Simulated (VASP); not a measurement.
SiC, 2 atoms in the cell. It takes space group F-43m (No. 216, cubic). The conventional cell has a = 4.356 Å, b = 4.356 Å, c = 4.356 Å, α = 90.00°, β = 90.00°, γ = 90.00°. Si (site symmetry -43m) has 4 C at 1.89 Å within 2.5 Å. Within 2.5 Å of C (site symmetry -43m) lie 4 Si at 1.89 Å. 

- Program: VASP 6.6.1
- Task: G0W0 quasiparticle levels
- Functional: PBE
- Potentials or basis: VASP PAW PBE potentials, release 64 (Si_GW, C_GW)
- Cutoff: 500 eV
- k mesh: 6 × 6 × 6
- Occupations: gaussian, width 0.01 eV
- Spin: no spin polarisation
- Dipole correction: no
- GW scheme: G0W0
- GW iterations: 1
- Cutoff of the response function: 200
- Frequency points: 96
- Empty bands: 142
- Further INCAR settings: ALGO = EVGW0; EDIFF = 1e-08; NBANDS = 146

Potentials or basis: VASP PAW PBE potentials, release 64 (Si_GW, C_GW).

Launch:

```bash
$ cat potpaw_PBE.64/Si_GW/POTCAR potpaw_PBE.64/C_GW/POTCAR > POTCAR
$ cp INCAR.step1 INCAR
$ mpirun -np 1 vasp_std > vasp.out
$ cp INCAR.step2 INCAR
$ mpirun -np 1 vasp_std > vasp.out
$ cp INCAR.step3 INCAR
$ mpirun -np 1 vasp_std > vasp.out
```

Hardware: 1 thread of AMD EPYC 9R45 96-Core Processor (Zen 5) (shared host).

Q: How long does it take, and how much memory?

A: Wall time 5.5 min on 1 thread of AMD EPYC 9R45 96-Core Processor (Zen 5) (shared host), peak memory 0.53 GiB. Counts: k points 16.
